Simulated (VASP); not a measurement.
# Cd3SeS2 (P-4m2) in VASP: relaxation of cell and atoms with PBE

Aim: the relaxation of cell and atoms of Cd3SeS2 with PBE.

Everything below comes from runs of VASP 6.6.1. Logs are shortened: lines on timing, memory, paths and dates and some standing lists are left out, and cuts for length are marked.

**1. The cell of the first run**

It takes space group P-4m2 (No. 115, tetragonal). The conventional cell has a = 4.176 Å, b = 4.176 Å, c = 10.790 Å, α = 90.00°, β = 90.00°, γ = 90.00°. Cd (site symmetry -4m2) has 4 S at 2.60 Å and 4 Cd at 2.95 Å within 3.4 Å. Cd (site symmetry -4m2) has 4 S at 2.60 Å and 4 Cd at 2.95 Å within 3.4 Å. Cd (site symmetry -4m2) has 4 Se at 2.95 Å within 3.9 Å. Within 3.9 Å of Se (site symmetry -4m2) lie 4 Cd at 2.95 Å. S (site symmetry 2mm) has 4 Cd at 2.60 Å within 3.4 Å.

The cell was generated, and may not be a known phase.

**2. Relaxation of cell and atoms, PBE**

File INCAR:

```
SYSTEM = Cd3SeS2
PREC = Accurate
ENCUT = 600
EDIFF = 1E-6
ISMEAR = 0
SIGMA = 0.1
LREAL = .FALSE.
LASPH = .TRUE.
NELM = 60
ALGO = Normal
ISIF = 3
LWAVE = .FALSE.
LCHARG = .FALSE.
GGA = PE
IBRION = 2
NSW = 100
EDIFFG = -0.01
```

File KPOINTS:

```
Automatic mesh
0
G
  10 10 4
  0 0 0
```

File POSCAR:

```
Cd3SeS2
1.0
    4.1755188371      0.0000000000      0.0000000000
    0.0000000000      4.1755188371      0.0000000000
    0.0000000000      0.0000000000     10.7895166810
Cd Se S
3 1 2
Direct
    0.5000000000      0.5000000000      0.0000000000
    0.0000000000      0.0000000000      0.0000000000
    0.5000000000      0.5000000000      0.5000000000
    0.0000000000      0.0000000000      0.5000000000
    0.0000000000      0.5000000000      0.1436590985
    0.5000000000      0.0000000000      0.8563409015
```

Potentials or basis: VASP PAW PBE potentials, release 64 (Cd, Se, S).

Run with:

```console
> cat potpaw_PBE.64/Cd/POTCAR potpaw_PBE.64/Se/POTCAR potpaw_PBE.64/S/POTCAR > POTCAR
> mpirun -np 1 vasp_std > vasp.out
```

OUTCAR:

```text
SYSTEM = Cd3SeS2
   PREC = Accurate
   ENCUT = 600
   EDIFF = 1E-6
   ISMEAR = 0
   LREAL = .FALSE.
   LASPH = .TRUE.
   NELM = 60
   ISIF = 3
   GGA = PE
   IBRION = 2
   NSW = 100
   EDIFFG = -0.01

 ion  position               nearest neighbor table
   1  0.500  0.500  0.000-   5 2.60   6 2.60   6 2.60   5 2.60   2 2.95   2 2.95   2 2.95   2 2.95

   2  0.000  0.000  0.000-   5 2.60   6 2.60   5 2.60   6 2.60   1 2.95   1 2.95   1 2.95   1 2.95

   3  0.500  0.500  0.500-   4 2.95   4 2.95   4 2.95   4 2.95
   4  0.000  0.000  0.500-   3 2.95   3 2.95   3 2.95   3 2.95
   5  0.000  0.500  0.144-   1 2.60   2 2.60   2 2.60   1 2.60
   6  0.500  0.000  0.856-   1 2.60   2 2.60   1 2.60   2 2.60

  LATTYP: Found a simple tetragonal cell.
 ALAT       =     4.1755188371
 C/A-ratio  =     2.5839942536

  Lattice vectors:

 A1 = (   4.1755188371,   0.0000000000,   0.0000000000)
 A2 = (   0.0000000000,   4.1755188371,   0.0000000000)
 A3 = (   0.0000000000,   0.0000000000,  10.7895166810)

Analysis of symmetry for initial positions (statically):
=====================================================================
 Subroutine PRICEL returns:
 Original cell was already a primitive cell.

 Routine SETGRP: Setting up the symmetry group for a
 simple tetragonal supercell.

 Subroutine GETGRP returns: Found  8 space group operations
 (whereof  8 operations were pure point group operations)
 out of a pool of 16 trial point group operations.

The static configuration has the point symmetry D_2d.

Analysis of symmetry for dynamics (positions and initial velocities):
=====================================================================
 Subroutine PRICEL returns:
 Original cell was already a primitive cell.

 Routine SETGRP: Setting up the symmetry group for a
 simple tetragonal supercell.

 Subroutine GETGRP returns: Found  8 space group operations
 (whereof  8 operations were pure point group operations)
 out of a pool of 16 trial point group operations.

The dynamic configuration has the point symmetry D_2d.

 Subroutine INISYM returns: Found  8 space group operations
 (whereof  8 operations are pure point group operations),
 and found     1 'primitive' translations

----------------------------------------------------------------------------------------

                                     Primitive cell

  volume of cell :     188.1148

  direct lattice vectors                    reciprocal lattice vectors
     4.175518837  0.000000000  0.000000000     0.239491196  0.000000000  0.000000000
     0.000000000  4.175518837  0.000000000     0.000000000  0.239491196  0.000000000
     0.000000000  0.000000000 10.789516681     0.000000000  0.000000000  0.092682557

  length of vectors
     4.175518837  4.175518837 10.789516681     0.239491196  0.239491196  0.092682557

  position of ions in fractional coordinates (direct lattice)
     0.500000000  0.500000000  0.000000000
     0.000000000  0.000000000  0.000000000
     0.500000000  0.500000000  0.500000000
     0.000000000  0.000000000  0.500000000
     0.000000000  0.500000000  0.143659099
     0.500000000  0.000000000  0.856340901

  ion indices of the primitive-cell ions
   primitive index   ion index
                 1           1
                 2           2
                 3           3
                 4           4
                 5           5
                 6           6

----------------------------------------------------------------------------------------

 KPOINTS: Automatic mesh

Automatic generation of k-mesh.
 Grid dimensions read from file:
 generate k-points for:   10   10    4

 Generating k-lattice:

  Cartesian coordinates                     Fractional coordinates (reciprocal lattice)
     0.023949120  0.000000000  0.000000000     0.100000000  0.000000000  0.000000000
     0.000000000  0.023949120  0.000000000     0.000000000  0.100000000  0.000000000
     0.000000000  0.000000000  0.023170639     0.000000000  0.000000000  0.250000000

  Length of vectors
     0.023949120  0.023949120  0.023170639

  Shift w.r.t. Gamma in fractional coordinates (k-lattice)
     0.000000000  0.000000000  0.000000000

 Subroutine IBZKPT returns following result:
 ===========================================

 Found     63 irreducible k-points:

 Following reciprocal coordinates:
            Coordinates               Weight
  0.000000  0.000000  0.000000      1.000000
  0.100000  0.000000  0.000000      4.000000
  0.200000  0.000000  0.000000      4.000000
  0.300000  0.000000  0.000000      4.000000
  0.400000  0.000000  0.000000      4.000000
  0.500000  0.000000  0.000000      2.000000
[... 16 lines left out ...]
  0.100000  0.000000  0.250000      8.000000
  0.200000  0.000000  0.250000      8.000000
 [... further k-points ...]
   k-points           NKPTS =     63   k-points in BZ     NKDIM =     63   number of bands    NBANDS=     32
   number of dos      NEDOS =    301   number of ions     NIONS =      6
   total plane-waves  NPLWV = 116640
   dimension x,y,z NGX =    36 NGY =   36 NGZ =   90
   dimension x,y,z NGXF=    72 NGYF=   72 NGZF=  180
   ions per type =               3   1   2
   NGX,Y,Z   is equivalent  to a cutoff of  14.33, 14.33, 13.87 a.u.
   NGXF,Y,Z  is equivalent  to a cutoff of  28.67, 28.67, 27.73 a.u.
 SYSTEM =  Cd3SeS2
   PREC   = accura    normal or accurate (medium, high low for compatibility)
   ISTART =      0    job   : 0-new  1-cont  2-samecut
   ICHARG =      2    charge: 1-file 2-atom 10-const
   ISPIN  =      1    spin polarized calculation?
   LNONCOLLINEAR =      F non collinear calculations
   LSORBIT =      F    spin-orbit coupling
   LASPH  =      T    aspherical Exc in radial PAW
   ENCUT  =  600.0 eV  44.10 Ry    6.64 a.u.   8.34  8.34 21.55*2*pi/ulx,y,z
   NELM   =     60;   NELMIN=  2; NELMDL= -5     # of ELM steps
   EDIFF  = 0.1E-05   stopping-criterion for ELM
   LREAL  =      F    real-space projection
   EDIFFG = -.1E-01   stopping-criterion for IOM
   NSW    =    100    number of steps for IOM
   IBRION =      2    ionic relax: 0-MD 1-quasi-New 2-CG
   NFREE  =      1    steps in history (QN), initial steepest desc. (CG)
   ISIF   =      3    stress and relaxation
   ISYM   =      2    0-nonsym 1-usesym 2-fastsym
   POTIM  = 0.5000    time-step for ionic-motion
   TEBEG  =    0.0;   TEEND  =   0.0 temperature during run
   PSTRESS=    0.0 pullay stress
   NELECT =      54.0000    total number of electrons
   NUPDOWN=      -1.0000    fix difference up-down
   EMIN   =  10.00;   EMAX   =-10.00  energy-range for DOS
   EFERMI =   0.00;   METHOD = LEGACY
   ISMEAR =     0;   SIGMA  =   0.10  broadening in eV -4-tet -1-fermi 0-gaus
   EFERMI_NEDOS =   21; number of points for ismear=-14 and -15
   IALGO  =     38    algorithm
   IMIX   =      4    mixing-type and parameters
     AMIX     =   0.40;   BMIX     =  1.00
     AMIX_MAG =   1.60;   BMIX_MAG =  1.00
  volume/ion in A,a.u.               =      31.35       211.58
  Fermi-wavevector in a.u.,A,eV,Ry     =   1.079937  2.040785 15.867987  1.166264
  Thomas-Fermi vector in A             =   2.215915
   LORBIT       =      0    0 simple, 1 ext, 2 COOP (PROOUT), +10 PAW based schemes
   GGA     = PE    functional components
   LHFCALC =     F    Hartree Fock is set to
   AEXX    =    0.0000 exact exchange contribution
   IVDW    =     0    specifies the selected vdW correction
   LEPSILON=     F    determine dielectric tensor
   LRPA    =     F    only Hartree local field effects (RPA)
 conjugate gradient relaxation of ions
 non-spin polarized calculation
 Gauss-broadening in eV      SIGMA  =   0.10
  energy-cutoff  :      600.00
  volume of cell :      188.11
 maximum number of plane-waves:      6316
 NGX is ok and might be reduce to    36

--------------------------------------- Ionic step        1  -------------------------------------------

 number of electron      53.9999997 magnetization

 Free energy of the ion-electron system (eV)
  ---------------------------------------------------
  ext. energy  EPLUGINS =         0.00000000
  ---------------------------------------------------
  free energy    TOTEN  =       -15.36989983 eV

  energy without entropy =      -15.36640202  energy(sigma->0) =      -15.36815093

------------------------ aborting loop because EDIFF is reached ----------------------------------------

  FORCE on cell =-STRESS in cart. coord.  units (eV):
  Direction    XX          YY          ZZ          XY          YZ          ZX
  --------------------------------------------------------------------------------------
  -------------------------------------------------------------------------------------
  Total        0.0521050      0.0521050      0.1996952      0.0000000      0.0000000     -0.0000000
  in kB        0.4437791      0.4437791      1.7008085      0.0000000      0.0000000     -0.0000000
  external PRESSURE =       0.8627889 kB  Pullay stress =       0.0000000 kB
[... 105 lines left out ...]
  energy  without entropy=      -15.3667328358  energy(sigma->0) =      -15.36851358

--------------------------------------- Ionic step        4  -------------------------------------------

 number of electron      53.9999996 magnetization

 Free energy of the ion-electron system (eV)
  ---------------------------------------------------
  ext. energy  EPLUGINS =         0.00000000
  ---------------------------------------------------
  free energy    TOTEN  =       -15.37045994 eV

  energy without entropy =      -15.36701941  energy(sigma->0) =      -15.36873968

 E-fermi :   0.3826     XC(G=0):  -8.0646

 val. band max:        0.3102506236   @ k =   0.5000   0.5000   0.0000
 cond. band min:       0.4523281975   @ k =   0.4000   0.0000   0.0000
 fundamental gap:      0.1420775739
 Fermi energy:         0.3825736993

 k-point     1 :       0.0000    0.0000    0.0000
  band No.  band energies     occupation
      1     -12.6338      2.00000
      2     -12.2497      2.00000
      3     -11.2392      2.00000
      4      -9.0740      2.00000
      5      -8.6609      2.00000
      6      -8.6091      2.00000
[... 829 lines left out ...]
     31       4.2370      0.00000
     32       4.9895      0.00000

 [... further k-points ...]

------------------------ aborting loop because EDIFF is reached ----------------------------------------

  FORCE on cell =-STRESS in cart. coord.  units (eV):
  Direction    XX          YY          ZZ          XY          YZ          ZX
  --------------------------------------------------------------------------------------
  -------------------------------------------------------------------------------------
  Total       -0.0499798     -0.0499798      0.0104159      0.0000000      0.0000000     -0.0000000
  in kB       -0.4250811     -0.4250811      0.0885873      0.0000000      0.0000000     -0.0000000
  external PRESSURE =      -0.2538583 kB  Pullay stress =       0.0000000 kB
[... 21 lines left out ...]
  FREE ENERGIE OF THE ION-ELECTRON SYSTEM (eV)
  ---------------------------------------------------
  free  energy   TOTEN  =       -15.3704599446 eV

  energy  without entropy=      -15.3670194145  energy(sigma->0) =      -15.36873968

 reached required accuracy - stopping structural energy minimisation
```

Wall time 6.2 min (1 thread of Intel Xeon 6975P-C (Granite Rapids), shared host); peak memory 0.64 GiB.

Results:

```yaml
Free_energy: -15.3705 eV
Relaxed_volume: 31.40 Å³/atom
Relaxed_cell: a = 4.174 Å, b = 4.174 Å, c = 10.813 Å, α = 90.00°, β = 90.00°, γ = 90.00°
Space_group_after_relaxing_to_0.1_Å: P-4m2 (No. 115)
Energy_gained_by_relaxing: 0.1 meV/atom
Ionic_steps: 4
Pressure_after_relaxing: 0.0 GPa
Largest_force_after_relaxing: 0.005 eV/Å
Band_gap_on_the_k_mesh: zero (bands 27 and 28 overlap by 0.69 eV)
```

Forces on the atoms (eV/Å):
```
Cd   0.000  0.000  0.000
Cd   0.000  0.000  0.000
Cd   0.000  0.000  0.000
Se   0.000  0.000  0.000
S    0.000  0.000  0.005
S    0.000  0.000 -0.005
```

The path:
```
step  energy change (eV)  largest force (eV/Å)  pressure (GPa)  volume (Å³)
   1              0.0000                0.0672            0.09       188.11
   2             -0.0004                0.0093           -0.06       188.57
   3             -0.0004                0.0105           -0.06       188.57
   4             -0.0006                0.0055           -0.03       188.38
```

Final structure:
```
Cd Se S
1.0
     4.17389    0.00000    0.00000
     0.00000    4.17389    0.00000
     0.00000    0.00000   10.81313
Cd Se S
3 1 2
Direct
  0.50000 0.50000 0.00000
  0.00000 0.00000 0.00000
  0.50000 0.50000 0.50000
  0.00000 0.00000 0.50000
  0.00000 0.50000 0.14409
  0.50000 0.00000 0.85591
```

Levels at points of the mesh, in eV from the Fermi level:
| k point | band 25 | band 26 | band 27 | band 28 | band 29 | band 30 |
| --- | --- | --- | --- | --- | --- | --- |
| (0.00, 0.00, 0.00) | -0.87 | -0.87 | -0.59 | -0.49 | 1.31 | 2.77 |
| (0.50, 0.00, 0.00) | -1.45 | -0.31 | 0.20 | 2.13 | 2.49 | 3.85 |
| (0.50, 0.50, 0.00) | -2.46 | -2.46 | -0.61 | -0.07 | 3.20 | 3.20 |
| (0.00, 0.00, 0.50) | -1.02 | -0.84 | -0.84 | -0.29 | 1.38 | 2.76 |
| (0.50, 0.00, 0.50) | -1.45 | -0.21 | 0.19 | 2.33 | 2.35 | 3.58 |
| (0.50, 0.50, 0.50) | -2.45 | -2.45 | -0.58 | -0.10 | 3.16 | 3.16 |

Caveat: semilocal functionals underestimate gaps, and a narrow one can read as zero.

The gap in the log of VASP goes by the Fermi energy; the results here count the filled bands.